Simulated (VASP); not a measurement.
Crystal: B3C2.

```
B C
1.0
     3.16617    0.00000    0.00000
    -1.58309    2.74199    0.00000
     0.00000    0.00000    3.82286
B C
3 2
Direct
  0.00000 0.00000 0.00000
  0.33333 0.66667 0.62500
  0.66667 0.33333 0.37500
  0.33333 0.66667 0.13800
  0.66667 0.33333 0.86200
```

```yaml
Program: VASP 6.6.1
Task: relaxation of cell and atoms
Functional: PBE
Potentials_or_basis: VASP PAW PBE potentials, release 64 (B, C)
Cutoff: 600 eV
k_mesh: 6 × 6 × 4
Occupations: gaussian, width 0.1 eV
Spin: no spin polarisation
```

At the start: pressure -1.6 GPa; volume 6.64 Å³/atom.

Question: Where does the relaxation end?

Answer: Over 28 steps the energy falls by 1551.6 meV/atom and the volume is 7.36 Å³/atom (+10.8 %); space group P-3m1 (No. 164, to 0.1 Å) before and after.

Step by step:
```tsv
step	energy change (eV)	largest force (eV/Å)	pressure (GPa)	volume (Å³)
1	0.0000	4.1973	-1.59	33.19
2	-2.0431	4.9546	-3.41	32.87
3	-1.8129	9.7008	31.79	32.53
4	-2.6032	3.5779	0.79	32.77
5	-2.6389	5.2589	14.94	32.62
6	-2.7642	2.8262	5.54	32.70
7	-3.1869	4.5625	9.22	32.71
8	-3.2604	5.6883	12.23	32.71
9	-4.1709	4.5148	2.99	32.93
10	-5.6673	2.6689	-7.97	33.33
11	-6.2974	3.3259	16.72	33.10
12	-6.2499	3.1711	22.72	32.96
13	-6.6728	2.3156	8.51	34.21
14	-6.9364	1.0550	-8.95	36.08
15	-6.9433	0.8833	-11.42	36.40
16	-7.1029	0.8551	-6.70	35.69
17	-7.2507	1.2013	2.54	34.52
18	-7.2587	1.2826	7.13	34.05
19	-7.3935	1.2445	6.96	34.13
20	-7.6305	0.5301	9.67	34.37
21	-7.6367	0.5168	10.99	34.42
22	-7.7016	0.4549	-4.44	36.70
23	-7.7072	0.4734	-1.25	36.18
24	-7.7505	0.1803	-1.14	36.73
25	-7.7557	0.1222	-1.15	37.00
26	-7.7571	0.0573	0.80	36.72
27	-7.7571	0.0673	0.50	36.76
28	-7.7578	0.0237	0.18	36.78
```

Final structure:
```cif
data_structure
_symmetry_space_group_name_H-M 'P 1'
_symmetry_Int_Tables_number 1
_cell_length_a 2.6960
_cell_length_b 2.6960
_cell_length_c 5.8436
_cell_angle_alpha 90.000
_cell_angle_beta 90.000
_cell_angle_gamma 120.000
_cell_volume 36.78
loop_
_atom_site_label
_atom_site_type_symbol
_atom_site_fract_x
_atom_site_fract_y
_atom_site_fract_z
_atom_site_occupancy
B1 B 0.00000 0.00000 0.00000 1
B2 B 0.33333 0.66667 0.73801 1
B3 B 0.66667 0.33333 0.26199 1
C1 C 0.33333 0.66667 0.25156 1
C2 C 0.66667 0.33333 0.74844 1
```

Caveat: the k points lie up to 0.45 Å⁻¹ apart in the final cell, too coarse for converged energies and pressures of a metal; a cell axis changed by over 15 % at a fixed basis, so the end point is rough; an odd number of electrons without spin polarisation forces a metal; a magnetic or distorted state may lie lower.

Cost: the PBE cell relaxation behind this (5 atoms in its input) took 3.3 min (wall time) on one MPI rank of Intel Xeon 8481C. The command was `mpirun -np 1 vasp_std > vasp.out`. The host was shared with other jobs.
